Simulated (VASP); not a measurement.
Wanted: the native input for a VASP 6.6.1 run.

- Task: single point
- Functional: PBEsol
- Potentials or basis: VASP PAW PBE potentials, release 64 (In_d, P)
- Cutoff: 520 eV
- k mesh: 2 × 2 × 2, shifted
- Occupations: gaussian, width 0.1 eV
- Spin: no spin polarisation
- Dipole correction: no
- Further INCAR settings: LREAL = Auto; ALGO = Normal; EDIFF = 1e-07; NBANDS = 62; ISYM = 0

The structure of InP4 lies in POSCAR:

```
InP4
1.0
    3.5737964692     -6.3334921508     -0.0802126875
    7.3187046251      0.0987913785      0.1338513673
    3.7489899771     -1.9282549871      6.3317699032
In P
3 12
Direct
    0.8503224216      0.8823872168      0.4198392883
    0.3529082633      0.3713339792      0.9231866164
    0.6291232018      0.6255404697      0.1072616215
    0.8794717041      0.8867501843      0.8952685949
    0.3499754506      0.3645113554      0.4244666844
    0.3219753833      0.8906265229      0.9039123934
    0.8396090067      0.3742032384      0.4266133718
    0.8730557068      0.3469626494      0.9047298209
    0.3931006210      0.8244063512      0.3975946509
    0.6280624823      0.6122124079      0.5955478102
    0.1226688666      0.1166855270      0.0832653817
    0.6112168314      0.1807921313      0.5882590168
    0.1165270303      0.6687293447      0.0912964656
    0.1817803955      0.6122267460      0.5796636448
    0.6863343242      0.1109507531      0.0766509727
```

These files were run (other wordings do the same):

INCAR

```
SYSTEM = InP4
PREC = Accurate
ENCUT = 520
EDIFF = 1E-7
ISMEAR = 0
SIGMA = 0.1
LREAL = Auto
LASPH = .True.
NELM = 100
ALGO = Normal
ISIF = 2
LWAVE = .False.
LCHARG = .True.
GGA = PS
LELF = .True.
LVHAR = .True.
NBANDS = 62
ISYM = 0
```

KPOINTS

```
Automatic mesh
0
Gamma
  2 2 2
  0.5 0.5 0.5
```

Potentials or basis: VASP PAW PBE potentials, release 64 (In_d, P).

Run with:

```bash
$ cat potpaw_PBE.64/In_d/POTCAR potpaw_PBE.64/P/POTCAR > POTCAR
$ mpirun -np 1 vasp_std > vasp.out
```

Results of the run:

The pressure is 0.0 GPa. The largest force is 0.047 eV/Å. The band gap on the k mesh is zero (an odd number of electrons rules out a gap without spin polarisation).

Caveat: the k points lie up to 0.53 Å⁻¹ apart, too coarse for converged energies and pressures of a metal; the PAW data sets were made with another functional, which shifts forces and pressure a little; spin-orbit coupling is left out, which moves the levels of the heavy elements; an odd number of electrons without spin polarisation forces a metal; a magnetic or distorted state may lie lower.

Run time: 2.1 min on 1 thread of Intel(R) Xeon(R) 6975P-C (Granite Rapids), with other jobs on the host, peak memory 0.39 GiB.
